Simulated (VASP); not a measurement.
A run of VASP 6.6.1 is set up as follows.

Contents of INCAR:

```
PREC     = Accurate       # precision mode
ENCUT    = 500            # plane-wave cutoff, eV
EDIFF    = 1E-7           # SCF threshold, eV
ISMEAR   = -1             # smearing method
SIGMA    = 0.05           # smearing width, eV
LREAL    = Auto         
LASPH    = True           # aspherical terms in the spheres
NELM     = 120            # most SCF steps
ALGO     = Normal         # electronic algorithm
ISIF     = 8              # what is computed and relaxed
LWAVE    = False          # write WAVECAR
LCHARG   = False          # write CHGCAR
GGA      = PS             # functional
IBRION   = 2              # ionic algorithm
NSW      = 100            # ionic steps
EDIFFG   = -0.03          # ionic threshold
ISYM     = -1           
GGA_COMPAT= False        
NELMIN   = 4
```

Contents of KPOINTS:

```
explicit points
1
Reciprocal
  0.25000000   0.25000000   0.25000000 1
```

The input POSCAR:

```
Al5Ga3As8
1.0
   11.3374820000      0.0000000000      0.0000000000
    0.0000000000     11.3374820000      0.0000000000
    0.0000000000      0.0000000000     11.3374820000
Al Ga As
20 12 32
Direct
    0.0026070000      0.0011120000      0.0010740000
    0.0001210000      0.4990450000      0.9983590000
    0.5008860000      0.9994820000      0.9981660000
    0.5026820000      0.9998900000      0.5014590000
    0.4958720000      0.5023700000      0.0016020000
    0.2524470000      0.2501260000      0.0012030000
    0.2515480000      0.7496840000      0.0030850000
    0.2520950000      0.7499360000      0.5019110000
    0.7523500000      0.2529320000      0.0011030000
    0.7496040000      0.7496200000      0.9982320000
    0.2485480000      0.9990610000      0.2510380000
    0.2484070000      0.0007670000      0.7497350000
    0.2483110000      0.5007760000      0.7496930000
    0.7504650000      0.9985370000      0.7508790000
    0.7439790000      0.5015960000      0.7471720000
    0.9988200000      0.2480000000      0.7479560000
    0.0008590000      0.7509080000      0.7477700000
    0.4994110000      0.2522930000      0.2503680000
    0.4977170000      0.2533800000      0.7502740000
    0.5021370000      0.7494640000      0.7498590000
    0.0032620000      0.9979490000      0.5016470000
    0.9997760000      0.5019900000      0.5008700000
    0.4997130000      0.4976840000      0.5006870000
    0.2499600000      0.2512520000      0.5001950000
    0.7496720000      0.2502520000      0.5021720000
    0.7486460000      0.7504120000      0.5034360000
    0.2495080000      0.5024230000      0.2480910000
    0.7524500000      0.9986650000      0.2496730000
    0.7494960000      0.5010780000      0.2504820000
    0.9962470000      0.2514440000      0.2487460000
    0.0006040000      0.7501420000      0.2505690000
    0.4977460000      0.7511930000      0.2491230000
    0.1232870000      0.1250300000      0.1238100000
    0.1227710000      0.1260600000      0.6257170000
    0.1265630000      0.6244000000      0.1257770000
    0.1247350000      0.6225220000      0.6259860000
    0.6261350000      0.1243430000      0.1217020000
    0.6275130000      0.1239550000      0.6255330000
    0.6272070000      0.6239150000      0.1255890000
    0.6243230000      0.6257760000      0.6258510000
    0.3742730000      0.3721060000      0.1260050000
    0.3733880000      0.3749960000      0.6237370000
    0.3737920000      0.8757410000      0.1259340000
    0.3716980000      0.8766200000      0.6247910000
    0.8788080000      0.3731220000      0.1245450000
    0.8758160000      0.3732940000      0.6252220000
    0.8758740000      0.8753020000      0.1246120000
    0.8788320000      0.8742820000      0.6253020000
    0.3730520000      0.1247790000      0.3744400000
    0.3736050000      0.1210980000      0.8763400000
    0.3746460000      0.6234670000      0.3756400000
    0.3740190000      0.6249290000      0.8742910000
    0.8799280000      0.1237110000      0.3760030000
    0.8745500000      0.1239720000      0.8727460000
    0.8771210000      0.6245750000      0.3748150000
    0.8779180000      0.6249010000      0.8764100000
    0.1244460000      0.3762810000      0.3699360000
    0.1264290000      0.3748950000      0.8774260000
    0.1257750000      0.8790830000      0.3727750000
    0.1273010000      0.8773130000      0.8764690000
    0.6249890000      0.3755540000      0.3763370000
    0.6245420000      0.3757790000      0.8707320000
    0.6289920000      0.8752150000      0.3748390000
    0.6293910000      0.8741520000      0.8732300000
```

Potentials or basis: VASP PAW PBE potentials, release 64 (Al, Ga_d, As).

Run with:

```bash
$ cat potpaw_PBE.64/Al/POTCAR potpaw_PBE.64/Ga_d/POTCAR potpaw_PBE.64/As/POTCAR > POTCAR
$ mpirun -np 1 vasp_std > vasp.out
```

(1) What does it give for the band gap on the k mesh?

(2) Predict the relaxed volume.

(3) What does it give for the space group after relaxing (to 0.1 Å)?

## Answers

(1) 1.81 eV.

(2) 22.85 Å³/atom.

(3) P1 (No. 1).

Caveat: the PAW data sets were made with another functional, which shifts forces and pressure a little; a shifted mesh leaves out Γ, where band edges can lie.

The PBEsol cell relaxation behind this (64 atoms in its input) took 92 min on one MPI rank of Intel Xeon Platinum 8275CL (Skylake/Cascade Lake). The host was shared with other jobs, which can slow a run.
